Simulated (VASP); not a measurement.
Here is a VASP 6.6.1 calculation.

File INCAR:

```
SYSTEM = Lu
ALGO = Normal
EDIFF = 1E-6
ENCUT = 520
GGA = CA
ISIF = 2
ISMEAR = -1
LASPH = .True.
LCHARG = .False.
LREAL = .False.
LWAVE = .False.
NBANDS = 18
NELM = 100
PREC = Accurate
SIGMA = 0.1
```

Contents of KPOINTS:

```
k-points
0
Gamma
  12 12 12
  0 0 0
```

POSCAR

```
Lu
1.0
    3.0510203025      0.0000000000      0.0000000000
    0.0000000000      3.0510203025      0.0000000000
    0.0000000000      0.0000000000      3.0510203025
Lu
1
Direct
    0.0000000000      0.0000000000      0.0000000000
```

Potentials or basis: VASP PAW PBE potentials, release 64 (Lu).

Run with:

```bash
$ cat potpaw_PBE.64/Lu/POTCAR > POTCAR
$ mpirun -np 1 vasp_std > vasp.out
```

(1) What does it give for the pressure?

(2) Predict the band gap on the k mesh.

Answers

(1) 0.1 GPa.

(2) zero (an odd number of electrons rules out a gap without spin polarisation).

Caveat: the PAW data sets were made with another functional, which shifts forces and pressure a little; spin-orbit coupling is left out, which moves the levels of the heavy elements.

Time and hardware: the LDA single point behind this took 63 s (wall time) on one MPI rank of Intel Xeon 8259CL. The host was shared with other jobs.
